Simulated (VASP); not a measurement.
Here is a VASP 6.6.1 calculation.

File POSCAR:

```
GaN
1.0
    0.0000000000      2.2074978911      2.2074978911
    2.2074978911      0.0000000000      2.2074978911
    2.2074978911      2.2074978911      0.0000000000
Ga N
1 1
Direct
    0.0000000000      0.0000000000      0.0000000000
    0.2500000000      0.2500000000      0.2500000000
```

Contents of INCAR.step1:

```
SYSTEM = GaN
PREC = Accurate
ENCUT = 1080
EDIFF = 1E-5
ISMEAR = -1
SIGMA = 0.05
LREAL = .False.
LASPH = .True.
NELM = 120
ALGO = Normal
ISIF = 2
LWAVE = .True.
LCHARG = .False.
NBANDS = 16
GGA = PE
GGA_COMPAT = .False.
```

The input INCAR.step2:

```
SYSTEM = GaN
PREC = Accurate
ENCUT = 1080
EDIFF = 1E-6
ISMEAR = -1
SIGMA = 0.05
LREAL = .False.
LASPH = .True.
NELM = 120
ALGO = Normal
ISIF = 2
LWAVE = .False.
LCHARG = .False.
METAGGA = R2SCAN
LHFCALC = .True.
AEXX = 0.1
LMIXTAU = .True.
PRECFOCK = Normal
NBANDS = 16
ISTART = 1
GGA_COMPAT = .False.
```

KPOINTS

```
Automatic mesh
0
Gamma
  5 5 5
  0 0 0
```

Potentials or basis: VASP PAW PBE potentials, release 64 (Ga_d, N_h).

Run with:

```bash
$ cat potpaw_PBE.64/Ga_d/POTCAR potpaw_PBE.64/N_h/POTCAR > POTCAR
$ cp INCAR.step1 INCAR
$ mpirun -np 1 vasp_std > vasp.out
$ cp INCAR.step2 INCAR
$ mpirun -np 1 vasp_std > vasp.out
```

(1) Estimate the pressure.

(2) Estimate the band gap on the k mesh.

Results:

(1) 12.0 GPa.

(2) 3.30 eV.

Caveat: the k points lie up to 0.49 Å⁻¹ apart; the PAW data sets were made with another functional, which shifts forces and pressure a little.

Timing: the r2SCANh single point behind this (2 atoms in its input) needed 46 min of wall time on one MPI rank of Intel Xeon Platinum 8259CL (Skylake/Cascade Lake). The host was shared, so the time is rough.
